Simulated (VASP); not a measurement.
Input of a VASP 6.6.1 run:

INCAR

```
SYSTEM = W3C
PREC = Accurate ; ENCUT = 520
EDIFF = 1E-7 ; ISMEAR = 0
SIGMA = 0.1 ; LREAL = .FALSE.
LASPH = .TRUE. ; NELM = 100
ALGO = Normal ; ISIF = 2
LWAVE = .FALSE. ; LCHARG = .FALSE.
LDIPOL = .TRUE. ; IDIPOL = 3
DIPOL = 0.5 0.5 0.353 ; GGA = CA
IBRION = 2 ; NSW = 36
EDIFFG = -0.025
```

Contents of KPOINTS:

```
regular mesh
0
G
  9 9 1
  0 0 0
```

Contents of POSCAR:

```
W3C
1.0
    2.8093052381      0.0000000000      0.0000000000
    0.0000000000      2.8093052381      0.0000000000
    0.0000000000      0.0000000000     19.3572602846
W C
3 1
Selective dynamics
Direct
    0.5000000000      0.5000000000      0.2066408129  F F F
    0.0000000000      0.0000000000      0.3062710168  F F F
    0.5000000000      0.5000000000      0.4059076630  F F F
    0.5000000000      0.8333333333      0.4937300085  F F T
```

Potentials or basis: VASP PAW LDA potentials, release 64 (W_sv, C).

Command:

```console
$ cat potpaw_LDA.64/W_sv/POTCAR potpaw_LDA.64/C/POTCAR > POTCAR
$ mpirun -np 1 vasp_std > vasp.out
```

(1) What does it give for the energy gained by relaxing?

(2) What does it give for the band gap on the k mesh?

## Answers

(1) 47.4 meV/atom.

(2) zero (bands 23 and 24 overlap by 0.76 eV).

Caveat: spin-orbit coupling is left out, which moves the levels of the heavy elements.

The LDA relaxation behind this (4 atoms in its input) took 19 min (wall time) on one MPI rank of Intel Xeon 8259CL. The host was shared with other jobs.
